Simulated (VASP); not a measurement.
Input of a VASP 6.6.1 run:

The input INCAR:

```
SYSTEM = Cd
  PREC = Accurate
  ENCUT = 630
  EDIFF = 1E-7
  ISMEAR = -1
  SIGMA = 0.1
  LREAL = .False.
  LASPH = .True.
  NELM = 120
  ALGO = Normal
  ISIF = 3
  LWAVE = .False.
  LCHARG = .False.
  GGA = PS
  IBRION = 2
  NSW = 60
  EDIFFG = -0.005
  PSTRESS = 3100.0
  GGA_COMPAT = .False.
  NELMIN = 4
```

KPOINTS

```
Automatic mesh
0
Gamma
  14 14 14
  0 0 0
```

POSCAR

```
Cd
1.0
    0.0000000000      2.2084167952      2.2084167952
    2.2084167952      0.0000000000      2.2084167952
    2.2084167952      2.2084167952      0.0000000000
Cd
2
Direct
   -0.1250000000     -0.1250000000     -0.1250000000
    0.1250000000      0.1250000000      0.1250000000
```

Potentials or basis: VASP PAW PBE potentials, release 64 (Cd_sv_GW).

Command:

```console
$ cat potpaw_PBE.64/Cd_sv_GW/POTCAR > POTCAR
$ mpirun -np 1 vasp_std > vasp.out
```

Question: Predict the band gap on the k mesh.

Answer: Zero (bands 20 and 21 overlap by 13.11 eV).

Question: Predict the relaxed cell.

Answer: a = 3.296 Å, b = 3.296 Å, c = 3.296 Å, α = 60.00°, β = 60.00°, γ = 60.00°.

Question: What does it give for the space group after relaxing (to 0.1 Å)?

Answer: Fd-3m (No. 227).

Question: Estimate the relaxed volume.

Answer: 12.66 Å³/atom.

Final structure:
```
Cd
1.0
     0.00000    2.33094    2.33094
     2.33094    0.00000    2.33094
     2.33094    2.33094    0.00000
Cd
2
Direct
  0.87500 0.87500 0.87500
  0.12500 0.12500 0.12500
```

Caveat: the cell is relaxed towards a set pressure, so the run minimises the enthalpy, not the energy; the volume moved by over 15 % at a fixed basis, so the end points are rough; the PAW data sets were made with another functional, which shifts forces and pressure a little.

Timing: the PBEsol cell relaxation behind this (2 atoms in its input) took 14 min (wall time) on one MPI rank of Intel Xeon 6975P-C (Granite Rapids). The host was shared with other jobs, which can slow a run.
